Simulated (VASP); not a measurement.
# Tl (P6_3/mmc) in VASP: notebook

The runs below take Tl through relaxation of cell and atoms, with PBE.

Program: VASP 6.6.1. These are calculated values, not measurements. Logs are shortened: lines on timing, memory, paths and dates and some standing lists are left out, and cuts for length are marked.

### Step 1. The cell of the first run

It takes space group P6_3/mmc (No. 194, hexagonal). The conventional cell has a = 3.430 Å, b = 3.430 Å, c = 5.601 Å, α = 90.00°, β = 90.00°, γ = 120.00°. Within 4.5 Å of Tl (site symmetry -6m2) lie 12 Tl at 3.43 Å.

### Step 2. Relaxation of cell and atoms, PBE, target pressure 20 GPa, at which the enthalpy is minimised

File INCAR:

```
SYSTEM = Tl
PREC = Accurate ; ENCUT = 600
EDIFF = 1E-6 ; ISMEAR = -1
SIGMA = 0.1 ; LREAL = .False.
LASPH = .True. ; NELM = 80
ALGO = Normal ; ISIF = 3
LWAVE = .False. ; LCHARG = .False.
GGA = PE ; IBRION = 2
NSW = 80 ; EDIFFG = -0.02
PSTRESS = 200.0
```

File KPOINTS:

```
Automatic mesh
0
Gamma
  7 7 4
  0 0 0
```

File POSCAR:

```
Tl
1.0
    3.4300000000      0.0000000000      0.0000000000
   -1.7150000000      2.9704671350      0.0000000000
    0.0000000000      0.0000000000      5.6011900000
Tl
2
Direct
    0.3333333333      0.6666666667      0.2500000000
    0.6666666667      0.3333333333      0.7500000000
```

Potentials or basis: VASP PAW PBE potentials, release 64 (Tl_d).

Command:

```
> cat potpaw_PBE.64/Tl_d/POTCAR > POTCAR
> mpirun -np 1 vasp_std > vasp.out
```

OUTCAR:

```text
SYSTEM = Tl
   PREC = Accurate
   ENCUT = 600
   EDIFF = 1E-6
   ISMEAR = -1
   LREAL = .False.
   LASPH = .True.
   NELM = 80
   ISIF = 3
   GGA = PE
   IBRION = 2
   NSW = 80
   EDIFFG = -0.02
   PSTRESS = 200.0

 ion  position               nearest neighbor table
   1  0.333  0.667  0.250-   2 3.43   2 3.43   2 3.43   2 3.43   2 3.43   2 3.43
   2  0.667  0.333  0.750-   1 3.43   1 3.43   1 3.43   1 3.43   1 3.43   1 3.43

  LATTYP: Found a hexagonal cell.
 ALAT       =     3.4300000000
 C/A-ratio  =     1.6330000000

  Lattice vectors:

 A1 = (   3.4300000000,   0.0000000000,   0.0000000000)
 A2 = (  -1.7150000000,   2.9704671350,   0.0000000000)
 A3 = (   0.0000000000,   0.0000000000,   5.6011900000)

Analysis of symmetry for initial positions (statically):
=====================================================================
 Subroutine PRICEL returns:
 Original cell was already a primitive cell.

 Routine SETGRP: Setting up the symmetry group for a
 hexagonal supercell.

 Subroutine GETGRP returns: Found 24 space group operations
 (whereof 12 operations were pure point group operations)
 out of a pool of 24 trial point group operations.

The static configuration has the point symmetry D_3d.
 The point group associated with its full space group is D_6h.

Analysis of symmetry for dynamics (positions and initial velocities):
=====================================================================
 Subroutine PRICEL returns:
 Original cell was already a primitive cell.

 Routine SETGRP: Setting up the symmetry group for a
 hexagonal supercell.

 Subroutine GETGRP returns: Found 24 space group operations
 (whereof 12 operations were pure point group operations)
 out of a pool of 24 trial point group operations.

The dynamic configuration has the point symmetry D_3d.
 The point group associated with its full space group is D_6h.

 Subroutine INISYM returns: Found 24 space group operations
 (whereof 12 operations are pure point group operations),
 and found     1 'primitive' translations

----------------------------------------------------------------------------------------

                                     Primitive cell

  volume of cell :      57.0689

  direct lattice vectors                    reciprocal lattice vectors
     3.430000000  0.000000000  0.000000000     0.291545190  0.168323694  0.000000000
    -1.715000000  2.970467135  0.000000000     0.000000000  0.336647387  0.000000000
     0.000000000  0.000000000  5.601190000     0.000000000  0.000000000  0.178533490

  length of vectors
     3.430000000  3.430000000  5.601190000     0.336647387  0.336647387  0.178533490

  position of ions in fractional coordinates (direct lattice)
     0.333333333  0.666666667  0.250000000
     0.666666667  0.333333333  0.750000000

  ion indices of the primitive-cell ions
   primitive index   ion index
                 1           1
                 2           2

----------------------------------------------------------------------------------------

 KPOINTS: Automatic mesh

Automatic generation of k-mesh.
 Grid dimensions read from file:
 generate k-points for:    7    7    4

 Generating k-lattice:

  Cartesian coordinates                     Fractional coordinates (reciprocal lattice)
     0.041649313  0.024046242  0.000000000     0.142857143  0.000000000  0.000000000
     0.000000000  0.048092484  0.000000000     0.000000000  0.142857143  0.000000000
     0.000000000  0.000000000  0.044633373     0.000000000  0.000000000  0.250000000

  Length of vectors
     0.048092484  0.048092484  0.044633373

  Shift w.r.t. Gamma in fractional coordinates (k-lattice)
     0.000000000  0.000000000  0.000000000

 Subroutine IBZKPT returns following result:
 ===========================================

 Found     24 irreducible k-points:

 Following reciprocal coordinates:
            Coordinates               Weight
  0.000000  0.000000  0.000000      1.000000
  0.142857 -0.000000  0.000000      6.000000
  0.285714  0.000000  0.000000      6.000000
  0.428571 -0.000000  0.000000      6.000000
  0.142857  0.142857  0.000000      6.000000
  0.285714  0.142857  0.000000     12.000000
[... 16 lines left out ...]
  0.428571  0.142857  0.500000      6.000000
  0.285714  0.285714  0.500000      6.000000
   k-points           NKPTS =     24   k-points in BZ     NKDIM =     24   number of bands    NBANDS=     17
   number of dos      NEDOS =    301   number of ions     NIONS =      2
   total plane-waves  NPLWV =  37632
   dimension x,y,z NGX =    28 NGY =   28 NGZ =   48
   dimension x,y,z NGXF=    56 NGYF=   56 NGZF=   96
   ions per type =               2
   NGX,Y,Z   is equivalent  to a cutoff of  13.57, 13.57, 14.25 a.u.
   NGXF,Y,Z  is equivalent  to a cutoff of  27.14, 27.14, 28.49 a.u.
 SYSTEM =  Tl
   PREC   = accura    normal or accurate (medium, high low for compatibility)
   ISTART =      0    job   : 0-new  1-cont  2-samecut
   ICHARG =      2    charge: 1-file 2-atom 10-const
   ISPIN  =      1    spin polarized calculation?
   LNONCOLLINEAR =      F non collinear calculations
   LSORBIT =      F    spin-orbit coupling
   LASPH  =      T    aspherical Exc in radial PAW
   ENCUT  =  600.0 eV  44.10 Ry    6.64 a.u.   6.85  6.85 11.19*2*pi/ulx,y,z
   NELM   =     80;   NELMIN=  2; NELMDL= -5     # of ELM steps
   EDIFF  = 0.1E-05   stopping-criterion for ELM
   LREAL  =      F    real-space projection
   EDIFFG = -.2E-01   stopping-criterion for IOM
   NSW    =     80    number of steps for IOM
   IBRION =      2    ionic relax: 0-MD 1-quasi-New 2-CG
   NFREE  =      1    steps in history (QN), initial steepest desc. (CG)
   ISIF   =      3    stress and relaxation
   ISYM   =      2    0-nonsym 1-usesym 2-fastsym
   POTIM  = 0.5000    time-step for ionic-motion
   TEBEG  =    0.0;   TEEND  =   0.0 temperature during run
   PSTRESS=  200.0 pullay stress
   NELECT =      26.0000    total number of electrons
   NUPDOWN=      -1.0000    fix difference up-down
   EMIN   =  10.00;   EMAX   =-10.00  energy-range for DOS
   EFERMI =   0.00;   METHOD = LEGACY
   ISMEAR =    -1;   SIGMA  =   0.10  broadening in eV -4-tet -1-fermi 0-gaus
   EFERMI_NEDOS =   21; number of points for ismear=-14 and -15
   IALGO  =     38    algorithm
   IMIX   =      4    mixing-type and parameters
     AMIX     =   0.40;   BMIX     =  1.00
     AMIX_MAG =   1.60;   BMIX_MAG =  1.00
  volume/ion in A,a.u.               =      28.53       192.56
  Fermi-wavevector in a.u.,A,eV,Ry     =   1.259697  2.380483 21.590234  1.586837
  Thomas-Fermi vector in A             =   2.393244
   LORBIT       =      0    0 simple, 1 ext, 2 COOP (PROOUT), +10 PAW based schemes
   GGA     = PE    functional components
   LHFCALC =     F    Hartree Fock is set to
   AEXX    =    0.0000 exact exchange contribution
   IVDW    =     0    specifies the selected vdW correction
   LEPSILON=     F    determine dielectric tensor
   LRPA    =     F    only Hartree local field effects (RPA)
 conjugate gradient relaxation of ions
 non-spin polarized calculation
  energy-cutoff  :      600.00
  volume of cell :       57.07
 maximum number of plane-waves:      1919
 NGX is ok and might be reduce to    28

--------------------------------------- Ionic step        1  -------------------------------------------

 number of electron      25.9999999 magnetization

 Free energy of the ion-electron system (eV)
  ---------------------------------------------------
  ext. energy  EPLUGINS =         0.00000000
  ---------------------------------------------------
  free energy    TOTEN  =        -4.35596565 eV

  energy without entropy =       -4.31524590  energy(sigma->0) =       -4.33560577

------------------------ aborting loop because EDIFF is reached ----------------------------------------

  FORCE on cell =-STRESS in cart. coord.  units (eV):
  Direction    XX          YY          ZZ          XY          YZ          ZX
  --------------------------------------------------------------------------------------
  -------------------------------------------------------------------------------------
  Total        1.1706755      1.1706755      1.2057216      0.0000000      0.0000000      0.0000000
  in kB       32.8660828     32.8660828     33.8499815      0.0000000      0.0000000      0.0000000
  external PRESSURE =    -166.8059510 kB  Pullay stress =     200.0000000 kB

 VOLUME and BASIS-vectors are now :
 -----------------------------------------------------------------------------
  energy-cutoff  :      600.00
  volume of cell :       57.07
      direct lattice vectors                 reciprocal lattice vectors
     3.430000000  0.000000000  0.000000000     0.291545190  0.168323694  0.000000000
    -1.715000000  2.970467135  0.000000000     0.000000000  0.336647387  0.000000000
     0.000000000  0.000000000  5.601190000     0.000000000  0.000000000  0.178533490
[... 8 lines left out ...]
  FREE ENERGIE OF THE ION-ELECTRON SYSTEM (eV)
  ---------------------------------------------------
  free  energy   TOTEN  =        -4.3559656510 eV

  energy  without entropy=       -4.3152458970  energy(sigma->0) =       -4.33560577

  enthalpy is  TOTEN    =         2.7679470666 eV   P V=        7.1239127175

--------------------------------------- Ionic step        2  -------------------------------------------

 number of electron      25.9999999 magnetization

 E-fermi :  13.3039     XC(G=0): -12.7452

 val. band max:       13.2553542777   @ k =   0.4286   0.1429   0.0000
 cond. band min:      13.3862578264   @ k =   0.4286  -0.0000   0.2500
 fundamental gap:      0.1309035487
 Fermi energy:        13.3038954143

 k-point     1 :       0.0000    0.0000    0.0000
  band No.  band energies     occupation
      1      -1.2723      2.00000
      2      -0.9927      2.00000
      3       0.0763      2.00000
      4       0.1750      2.00000
      5       0.1750      2.00000
      6       0.3467      2.00000
[... 9 lines left out ...]
     16      24.8816      0.00000
     17      25.2508      0.00000
[... 715 lines left out ...]
  FREE ENERGIE OF THE ION-ELECTRON SYSTEM (eV)
  ---------------------------------------------------
  free  energy   TOTEN  =        -3.6528949615 eV

  energy  without entropy=       -3.6281899399  energy(sigma->0) =       -3.64054245

  enthalpy is  TOTEN    =         2.0516606581 eV   P V=        5.7045556196

--------------------------------------- Ionic step        9  -------------------------------------------

 number of electron      26.0000001 magnetization

 Free energy of the ion-electron system (eV)
  ---------------------------------------------------
  ext. energy  EPLUGINS =         0.00000000
  ---------------------------------------------------
  free energy    TOTEN  =        -3.64229834 eV

  energy without entropy =       -3.61772862  energy(sigma->0) =       -3.63001348

 E-fermi :   9.3387     XC(G=0): -11.3775

 val. band max:        9.2738144014   @ k =   0.2857   0.1429   0.0000
 cond. band min:       9.3940364229   @ k =   0.4286  -0.0000   0.2500
 fundamental gap:      0.1202220216
 Fermi energy:         9.3386995561

 k-point     1 :       0.0000    0.0000    0.0000
  band No.  band energies     occupation
      1      -3.2831      2.00000
      2      -2.7933      2.00000
      3      -2.7108      2.00000
      4      -2.7108      2.00000
      5      -2.6198      2.00000
      6      -2.6198      2.00000
[... 9 lines left out ...]
     16      20.1078      0.00000
     17      20.9291      0.00000
[... 480 lines left out ...]
 POSITION                                       TOTAL-FORCE (eV/Angst)
 -----------------------------------------------------------------------------------
     -0.00000      1.83415      1.30470         0.000000      0.000000     -0.000000
      1.58842      0.91707      3.91409        -0.000000     -0.000000      0.000000
 -----------------------------------------------------------------------------------
    total drift:                               -0.000000      0.000000      0.000000

  FREE ENERGIE OF THE ION-ELECTRON SYSTEM (eV)
  ---------------------------------------------------
  free  energy   TOTEN  =        -3.6422983428 eV

  energy  without entropy=       -3.6177286154  energy(sigma->0) =       -3.63001348

  enthalpy is  TOTEN    =         2.0516041974 eV   P V=        5.6939025402

 reached required accuracy - stopping structural energy minimisation
```

Wall time 79 s (1 thread of Intel Xeon Platinum 8488C (Sapphire Rapids), shared host); peak memory 0.2 GiB.

Results:

* Free energy: -3.6423 eV
* Relaxed volume: 22.81 Å³/atom
* Relaxed cell: a = 3.177 Å, b = 3.177 Å, c = 5.219 Å, α = 90.00°, β = 90.00°, γ = 120.00°
* Space group after relaxing (to 0.1 Å): P6_3/mmc (No. 194)
* Energy change on relaxing (the run minimises the enthalpy): +356.8 meV/atom
* Ionic steps: 9
* Pressure after relaxing: 20.0 GPa
* Band gap on the k mesh: zero (bands 13 and 14 overlap by 6.61 eV)

Step by step:
```
step  energy change (eV)  largest force (eV/Å)  pressure (GPa)  volume (Å³)
   1              0.0000                0.0000            3.32        57.07
   2              3.0983                0.0000           68.04        35.88
   3              0.6501                0.0000           18.67        46.14
   4              0.6957                0.0000           19.68        45.76
   5              0.7217                0.0000           20.19        45.55
   6              0.7222                0.0000           20.18        45.55
   7              0.7222                0.0000           20.18        45.55
   8              0.7031                0.0000           19.77        45.70
   9              0.7137                0.0000           20.01        45.61
```

Final structure:
```xyz
2
Lattice="3.1768 0.0000 0.0000 -1.5884 2.7512 0.0000 0.0000 0.0000 5.2188" Properties=species:S:1:pos:R:3 pbc="T T T"
Tl    0.0000    1.8341    1.3047
Tl    1.5884    0.9171    3.9141
```

Caveat: the cell is relaxed towards a set pressure, so the run minimises the enthalpy, not the energy; the volume moved by over 15 % at a fixed basis, so the end points are rough; spin-orbit coupling is left out, which moves the levels of the heavy elements.

### Step 3. Relaxation of cell and atoms, PBE, target pressure 10 GPa, at which the enthalpy is minimised

File INCAR:

```
SYSTEM = Tl
ALGO = Normal
EDIFF = 1E-6
EDIFFG = -0.02
ENCUT = 600
GGA = PE
IBRION = 2
ISIF = 3
ISMEAR = -1
LASPH = .True.
LCHARG = .False.
LREAL = .False.
LWAVE = .False.
NELM = 80
NSW = 80
PREC = Accurate
PSTRESS = 100.0
SIGMA = 0.1
```

File KPOINTS:

```
k-points
0
Gamma
  7 7 4
  0 0 0
```

POSCAR is that of step 2.

Potentials or basis: VASP PAW PBE potentials, release 64 (Tl_d).

Command:

```
> cat potpaw_PBE.64/Tl_d/POTCAR > POTCAR
> mpirun -np 1 vasp_std > vasp.out
```

It took 50 s on 1 thread of AMD EPYC 9R45 (Zen 5), shared host; peak memory 0.17 GiB.

It converged, with:

- Free energy: -4.1066 eV
- Relaxed volume: 25.36 Å³/atom
- Relaxed cell: a = 3.291 Å, b = 3.291 Å, c = 5.408 Å, α = 90.00°, β = 90.00°, γ = 120.00°
- Space group after relaxing (to 0.1 Å): P6_3/mmc (No. 194)
- Energy change on relaxing (the run minimises the enthalpy): +124.7 meV/atom
- Ionic steps: 7
- Pressure after relaxing: 10.0 GPa
- Band gap on the k mesh: zero (bands 13 and 14 overlap by 5.87 eV)

The path:
| step | energy change (eV) | largest force (eV/Å) | pressure (GPa) | volume (Å³) |
| --- | --- | --- | --- | --- |
| 1 | 0.0000 | 0.0000 | 3.32 | 57.07 |
| 2 | 0.4768 | 0.0000 | 15.06 | 47.80 |
| 3 | 0.2470 | 0.0000 | 9.93 | 50.77 |
| 4 | 0.2546 | 0.0000 | 10.15 | 50.65 |
| 5 | 0.2441 | 0.0000 | 9.88 | 50.82 |
| 6 | 0.2442 | 0.0000 | 9.88 | 50.81 |
| 7 | 0.2494 | 0.0000 | 10.05 | 50.73 |

Final structure:
```xyz
2
Lattice="3.2913 0.0000 0.0000 -1.6457 2.8504 0.0000 0.0000 0.0000 5.4075" Properties=species:S:1:pos:R:3 pbc="T T T"
Tl    0.0000    1.9002    1.3519
Tl    1.6457    0.9501    4.0556
```

Levels at points of the mesh, in eV from the Fermi level:
| k point | band 11 | band 12 | band 13 | band 14 | band 15 | band 16 |
| --- | --- | --- | --- | --- | --- | --- |
| (0.00, 0.00, 0.00) | -10.96 | -5.37 | -3.50 | 9.15 | 9.15 | 10.68 |
| (0.00, 0.00, 0.50) | -9.37 | -9.37 | 3.31 | 3.31 | 10.17 | 10.17 |

Caveat: the cell is relaxed towards a set pressure, so the run minimises the enthalpy, not the energy; spin-orbit coupling is left out, which moves the levels of the heavy elements.

(Part 1 of 2 ends here.)

The gap in the log of VASP goes by the Fermi energy; the results here count the filled bands.